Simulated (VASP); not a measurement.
Input of a VASP 6.6.1 run:

Contents of INCAR:

```
PREC = Accurate ; ENCUT = 520
EDIFF = 1E-7 ; ISMEAR = 0
SIGMA = 0.15 ; LREAL = False
LASPH = True ; NELM = 80
ALGO = Fast ; ISIF = 2
LWAVE = False ; LCHARG = False
GGA = PS ; NBANDS = 10
```

Contents of KPOINTS:

```
Automatic mesh
0
Gamma
  14 14 14
```

POSCAR

```
K
1.0
   -2.7489000000      2.7489000000      2.6180000000
    2.7489000000     -2.7489000000      2.6180000000
    2.7489000000      2.7489000000     -2.6180000000
K
1
Direct
    0.0000000000      0.0000000000      0.0000000000
```

Potentials or basis: VASP PAW PBE potentials, release 64 (K_sv).

Command:

```console
$ cat potpaw_PBE.64/K_sv/POTCAR > POTCAR
$ mpirun -np 1 vasp_std > vasp.out
```

Question: What does it give for the pressure?

Answer: -0.3 GPa.

Question: Estimate the band gap on the k mesh.

Answer: Zero (an odd number of electrons rules out a gap without spin polarisation).

Caveat: the cell differs from its parent crystal (strain +0.0500 x Voigt [1, 1, 0, 0, 0, 0]); the PAW data sets were made with another functional, which shifts forces and pressure a little.

Run time: the PBEsol single point behind this took 90 s of wall time on one MPI rank of Intel Xeon 8481C. The host was shared, so the time is rough.
